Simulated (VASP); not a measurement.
# TiCo2 (Fd-3m) in VASP: relaxation of cell and atoms with LDA

Aim: the relaxation of cell and atoms of TiCo2 with LDA.

Program: VASP 6.6.1. These are calculated values, not measurements. Logs are shortened: lines on timing, memory, paths and dates and some standing lists are left out, and cuts for length are marked.

### Step 1. The cell of the first run

The structure is cubic, space group Fd-3m (No. 227). Conventional cell: a = 6.704 Å, b = 6.704 Å, c = 6.704 Å, α = 90.00°, β = 90.00°, γ = 90.00°. Within 3.7 Å of Ti (site symmetry -43m) lie 12 Co at 2.78 Å and 4 Ti at 2.90 Å. Within 3.1 Å of Co (site symmetry -3m) lie 6 Co at 2.37 Å and 6 Ti at 2.78 Å.

### Step 2. Relaxation of cell and atoms, LDA, collinear spin

The input, INCAR:

```
  ALGO = Normal
  EDIFF = 1E-7
  EDIFFG = -0.05
  ENCUT = 600
  GGA = CA
  IBRION = 2
  ISIF = 3
  ISMEAR = 0
  ISPIN = 2
  LASPH = T
  LCHARG = F
  LMAXMIX = 4
  LORBIT = 11
  LREAL = F
  LWAVE = F
  MAGMOM = -0.03 -0.03 0.12 0.12 0.12 0.12
  NELM = 150
  NSW = 100
  PREC = Accurate
  SIGMA = 0.1
```

The input, KPOINTS:

```
k-points
0
Gamma
  6 6 6
```

The input, POSCAR:

```
TiCo2
1.0
    0.0000000000      3.3520000000      3.3520000000
    3.3520000000      0.0000000000      3.3520000000
    3.3520000000      3.3520000000      0.0000000000
Ti Co
2 4
Direct
    0.5000000000      0.5000000000      0.5000000000
    0.7500000000      0.7500000000      0.7500000000
    0.1250000000      0.1250000000      0.1250000000
    0.6250000000      0.1250000000      0.1250000000
    0.1250000000      0.1250000000      0.6250000000
    0.1250000000      0.6250000000      0.1250000000
```

Potentials or basis: VASP PAW LDA potentials, release 64 (Ti_sv, Co).

Started as:

```sh
$ cat potpaw_LDA.64/Ti_sv/POTCAR potpaw_LDA.64/Co/POTCAR > POTCAR
$ mpirun -np 1 vasp_std > vasp.out
```

OUTCAR:

```text
EDIFF = 1E-7
   EDIFFG = -0.05
   ENCUT = 600
   GGA = CA
   IBRION = 2
   ISIF = 3
   ISMEAR = 0
   ISPIN = 2
   LASPH = T
   LORBIT = 11
   LREAL = F
   NELM = 150
   NSW = 100
   PREC = Accurate

 ion  position               nearest neighbor table
   1  0.500  0.500  0.500-   3 2.78   5 2.78   6 2.78   3 2.78   4 2.78   5 2.78   3 2.78   4 2.78
                             6 2.78   4 2.78   5 2.78   6 2.78   2 2.90   2 2.90   2 2.90   2 2.90
   2  0.750  0.750  0.750-   4 2.78   5 2.78   6 2.78   3 2.78   4 2.78   6 2.78   3 2.78   4 2.78
                             5 2.78   3 2.78   5 2.78   6 2.78   1 2.90   1 2.90   1 2.90   1 2.90
   3  0.125  0.125  0.125-   4 2.37   5 2.37   6 2.37   5 2.37   6 2.37   4 2.37   1 2.78   2 2.78
                             1 2.78   2 2.78   1 2.78   2 2.78
   4  0.625  0.125  0.125-   3 2.37   5 2.37   6 2.37   3 2.37   5 2.37   6 2.37   2 2.78   1 2.78
                             1 2.78   2 2.78   2 2.78   1 2.78
   5  0.125  0.125  0.625-   3 2.37   3 2.37   4 2.37   6 2.37   6 2.37   4 2.37   1 2.78   2 2.78
                             1 2.78   2 2.78   1 2.78   2 2.78
   6  0.125  0.625  0.125-   3 2.37   5 2.37   3 2.37   4 2.37   5 2.37   4 2.37   2 2.78   1 2.78
                             2 2.78   2 2.78   1 2.78   1 2.78

  LATTYP: Found a face centered cubic cell.
 ALAT       =     6.7040000000

  Lattice vectors:

 A1 = (   0.0000000000,   3.3520000000,   3.3520000000)
 A2 = (   3.3520000000,   0.0000000000,   3.3520000000)
 A3 = (   3.3520000000,   3.3520000000,   0.0000000000)

Analysis of symmetry for initial positions (statically):
=====================================================================
 Subroutine PRICEL returns:
 Original cell was already a primitive cell.

 Routine SETGRP: Setting up the symmetry group for a
 face centered cubic supercell.

 Subroutine GETGRP returns: Found 48 space group operations
 (whereof 24 operations were pure point group operations)
 out of a pool of 48 trial point group operations.

The static configuration has the point symmetry T_d .
 The point group associated with its full space group is O_h .

Analysis of symmetry for dynamics (positions and initial velocities):
=====================================================================
 Subroutine PRICEL returns:
 Original cell was already a primitive cell.

 Routine SETGRP: Setting up the symmetry group for a
 face centered cubic supercell.

 Subroutine GETGRP returns: Found 48 space group operations
 (whereof 24 operations were pure point group operations)
 out of a pool of 48 trial point group operations.

The dynamic configuration has the point symmetry T_d .
 The point group associated with its full space group is O_h .

Analysis of structural, dynamic, and magnetic symmetry:
=====================================================================
 Subroutine PRICEL returns:
 Original cell was already a primitive cell.

 Routine SETGRP: Setting up the symmetry group for a
 face centered cubic supercell.

 Subroutine GETGRP returns: Found 48 space group operations
 (whereof 24 operations were pure point group operations)
 out of a pool of 48 trial point group operations.

The overall configuration has the point symmetry T_d .
 The point group associated with its full space group is O_h .

 Subroutine INISYM returns: Found 48 space group operations
 (whereof 24 operations are pure point group operations),
 and found     1 'primitive' translations

----------------------------------------------------------------------------------------

                                     Primitive cell

  volume of cell :      75.3255

  direct lattice vectors                    reciprocal lattice vectors
     0.000000000  3.352000000  3.352000000    -0.149164678  0.149164678  0.149164678
     3.352000000  0.000000000  3.352000000     0.149164678 -0.149164678  0.149164678
     3.352000000  3.352000000  0.000000000     0.149164678  0.149164678 -0.149164678

  length of vectors
     4.740443861  4.740443861  4.740443861     0.258360801  0.258360801  0.258360801

  position of ions in fractional coordinates (direct lattice)
     0.500000000  0.500000000  0.500000000
     0.750000000  0.750000000  0.750000000
     0.125000000  0.125000000  0.125000000
     0.625000000  0.125000000  0.125000000
     0.125000000  0.125000000  0.625000000
     0.125000000  0.625000000  0.125000000

  ion indices of the primitive-cell ions
   primitive index   ion index
                 1           1
                 2           2
                 3           3
                 4           4
                 5           5
                 6           6

----------------------------------------------------------------------------------------

 KPOINTS: k-points

Automatic generation of k-mesh.
 Grid dimensions read from file:
 generate k-points for:    6    6    6

 Generating k-lattice:

  Cartesian coordinates                     Fractional coordinates (reciprocal lattice)
    -0.024860780  0.024860780  0.024860780     0.166666667  0.000000000  0.000000000
     0.024860780 -0.024860780  0.024860780     0.000000000  0.166666667  0.000000000
     0.024860780  0.024860780 -0.024860780     0.000000000  0.000000000  0.166666667

  Length of vectors
     0.043060133  0.043060133  0.043060133

  Shift w.r.t. Gamma in fractional coordinates (k-lattice)
     0.000000000  0.000000000  0.000000000

 Subroutine IBZKPT returns following result:
 ===========================================

 Found     16 irreducible k-points:

 Following reciprocal coordinates:
            Coordinates               Weight
  0.000000  0.000000  0.000000      1.000000
  0.166667  0.000000  0.000000      8.000000
  0.333333  0.000000  0.000000      8.000000
  0.500000  0.000000  0.000000      4.000000
  0.166667  0.166667  0.000000      6.000000
  0.333333  0.166667  0.000000     24.000000
[... 8 lines left out ...]
 -0.333333  0.333333  0.166667     24.000000
 -0.333333  0.500000  0.166667     12.000000
   k-points           NKPTS =     16   k-points in BZ     NKDIM =     16   number of bands    NBANDS=     36
   number of dos      NEDOS =    301   number of ions     NIONS =      6
   total plane-waves  NPLWV =  64000
   dimension x,y,z NGX =    40 NGY =   40 NGZ =   40
   dimension x,y,z NGXF=    80 NGYF=   80 NGZF=   80
   ions per type =               2   4
   NGX,Y,Z   is equivalent  to a cutoff of  14.03, 14.03, 14.03 a.u.
   NGXF,Y,Z  is equivalent  to a cutoff of  28.06, 28.06, 28.06 a.u.
 SYSTEM =  unknown system
   PREC   = accura    normal or accurate (medium, high low for compatibility)
   ISTART =      0    job   : 0-new  1-cont  2-samecut
   ICHARG =      2    charge: 1-file 2-atom 10-const
   ISPIN  =      2    spin polarized calculation?
   LNONCOLLINEAR =      F non collinear calculations
   LSORBIT =      F    spin-orbit coupling
   LASPH  =      T    aspherical Exc in radial PAW
   ENCUT  =  600.0 eV  44.10 Ry    6.64 a.u.   9.47  9.47  9.47*2*pi/ulx,y,z
   NELM   =    150;   NELMIN=  2; NELMDL= -5     # of ELM steps
   EDIFF  = 0.1E-06   stopping-criterion for ELM
   LREAL  =      F    real-space projection
   EDIFFG = -.5E-01   stopping-criterion for IOM
   NSW    =    100    number of steps for IOM
   IBRION =      2    ionic relax: 0-MD 1-quasi-New 2-CG
   NFREE  =      1    steps in history (QN), initial steepest desc. (CG)
   ISIF   =      3    stress and relaxation
   ISYM   =      2    0-nonsym 1-usesym 2-fastsym
   POTIM  = 0.5000    time-step for ionic-motion
   TEBEG  =    0.0;   TEEND  =   0.0 temperature during run
   PSTRESS=    0.0 pullay stress
   NELECT =      60.0000    total number of electrons
   NUPDOWN=      -1.0000    fix difference up-down
   EMIN   =  10.00;   EMAX   =-10.00  energy-range for DOS
   EFERMI =   0.00;   METHOD = LEGACY
   ISMEAR =     0;   SIGMA  =   0.10  broadening in eV -4-tet -1-fermi 0-gaus
   EFERMI_NEDOS =   21; number of points for ismear=-14 and -15
   IALGO  =     38    algorithm
   IMIX   =      4    mixing-type and parameters
     AMIX     =   0.40;   BMIX     =  1.00
     AMIX_MAG =   1.60;   BMIX_MAG =  1.00
  volume/ion in A,a.u.               =      12.55        84.72
  Fermi-wavevector in a.u.,A,eV,Ry     =   1.517555  2.867764 31.333871  2.302975
  Thomas-Fermi vector in A             =   2.626795
   LORBIT       =     11    0 simple, 1 ext, 2 COOP (PROOUT), +10 PAW based schemes
   GGA     = CA    functional components
   LHFCALC =     F    Hartree Fock is set to
   AEXX    =    0.0000 exact exchange contribution
   IVDW    =     0    specifies the selected vdW correction
   LEPSILON=     F    determine dielectric tensor
   LRPA    =     F    only Hartree local field effects (RPA)
 conjugate gradient relaxation of ions
 spin polarized calculation
 Gauss-broadening in eV      SIGMA  =   0.10
  energy-cutoff  :      600.00
  volume of cell :       75.33
 maximum number of plane-waves:      2565
 NGX is ok and might be reduce to    40

--------------------------------------- Ionic step        1  -------------------------------------------

 number of electron      59.9999994 magnetization       0.0006924

 Free energy of the ion-electron system (eV)
  ---------------------------------------------------
  ext. energy  EPLUGINS =         0.00000000
  ---------------------------------------------------
  free energy    TOTEN  =       -51.62070564 eV

  energy without entropy =      -51.57159665  energy(sigma->0) =      -51.59615114

 E-fermi :   9.5562     XC(G=0): -13.0939

 val. band max:        9.5550417014   @ k =  -0.3333   0.3333   0.1667
 cond. band min:       9.5589441423   @ k =  -0.3333   0.1667   0.0000
 fundamental gap:      0.0039024409
 Fermi energy:         9.5561744915

 spin component 1

 k-point     1 :       0.0000    0.0000    0.0000
  band No.  band energies     occupation
      1     -46.9540      1.00000
      2     -46.8681      1.00000
      3     -23.6273      1.00000
      4     -23.6273      1.00000
      5     -23.6273      1.00000
      6     -23.4390      1.00000
[... 1361 lines left out ...]
  energy  without entropy=      -52.0691094144  energy(sigma->0) =      -52.09192735

--------------------------------------- Ionic step        4  -------------------------------------------

 number of electron      60.0000009 magnetization      -0.0000459

 Free energy of the ion-electron system (eV)
  ---------------------------------------------------
  ext. energy  EPLUGINS =         0.00000000
  ---------------------------------------------------
  free energy    TOTEN  =       -52.11541467 eV

  energy without entropy =      -52.06987037  energy(sigma->0) =      -52.09264252

 E-fermi :  10.9785     XC(G=0): -13.6563

 val. band max:       10.9720169202   @ k =  -0.3333   0.1667   0.0000
 cond. band min:      10.9799497471   @ k =  -0.3333   0.3333   0.1667
 fundamental gap:      0.0079328270
 Fermi energy:        10.9785486652

 spin component 1

 k-point     1 :       0.0000    0.0000    0.0000
  band No.  band energies     occupation
      1     -45.3572      1.00000
      2     -45.2281      1.00000
      3     -22.0762      1.00000
      4     -22.0762      1.00000
      5     -22.0762      1.00000
      6     -21.8165      1.00000
[... 1273 lines left out ...]
  FREE ENERGIE OF THE ION-ELECTRON SYSTEM (eV)
  ---------------------------------------------------
  free  energy   TOTEN  =       -52.1154146721 eV

  energy  without entropy=      -52.0698703731  energy(sigma->0) =      -52.09264252

 reached required accuracy - stopping structural energy minimisation

 total charge

# of ion       s       p       d       tot
------------------------------------------
    1        2.237   6.175   1.915  10.327
    2        2.237   6.175   1.915  10.327
    3        0.583   0.632   7.396   8.611
    4        0.583   0.632   7.396   8.611
    5        0.583   0.632   7.396   8.611
    6        0.583   0.632   7.396   8.611
--------------------------------------------------
tot          6.806  14.877  33.415  55.098

 magnetization (x)

# of ion       s       p       d       tot
------------------------------------------
    1       -0.000   0.000   0.000   0.000
    2       -0.000   0.000   0.000   0.000
    3       -0.000  -0.000  -0.000  -0.000
    4       -0.000  -0.000  -0.000  -0.000
    5       -0.000  -0.000  -0.000  -0.000
    6       -0.000  -0.000  -0.000  -0.000
--------------------------------------------------
tot         -0.000   0.000  -0.000  -0.000
```

Wall time 12 min (1 thread of Intel Xeon Platinum 8488C (Sapphire Rapids), shared host); peak memory 0.25 GiB.

What came out:

```yaml
Free_energy: -52.1154 eV
Relaxed_volume: 11.36 Å³/atom
Relaxed_cell: a = 4.585 Å, b = 4.585 Å, c = 4.585 Å, α = 60.00°, β = 60.00°, γ = 60.00°
Space_group_after_relaxing_to_0.1_Å: Fd-3m (No. 227)
Energy_gained_by_relaxing: 82.5 meV/atom
Ionic_steps: 4
Pressure_after_relaxing: -0.1 GPa
Band_gap_on_the_k_mesh: zero (filled and empty bands overlap)
Net_moment: 0.00 μB per cell
Valence_electrons_inside_the_program's_atomic_spheres: Ti 10.33; Co 8.61
```

Step by step:
```
step  energy change (eV)  largest force (eV/Å)  pressure (GPa)  volume (Å³)
   1              0.0000                0.0000          -20.02        75.33
   2              0.5814                0.0000           45.04        59.48
   3             -0.4940                0.0000           -0.91        68.34
   4             -0.4947                0.0000           -0.14        68.13
```

Final structure:
```
Ti Co
1.0
     0.00000    3.24175    3.24175
     3.24175    0.00000    3.24175
     3.24175    3.24175    0.00000
Ti Co
2 4
Cartesian
  3.2418 3.2418 3.2418
  4.8626 4.8626 4.8626
  0.8104 0.8104 0.8104
  0.8104 2.4313 2.4313
  2.4313 2.4313 0.8104
  2.4313 0.8104 2.4313
```
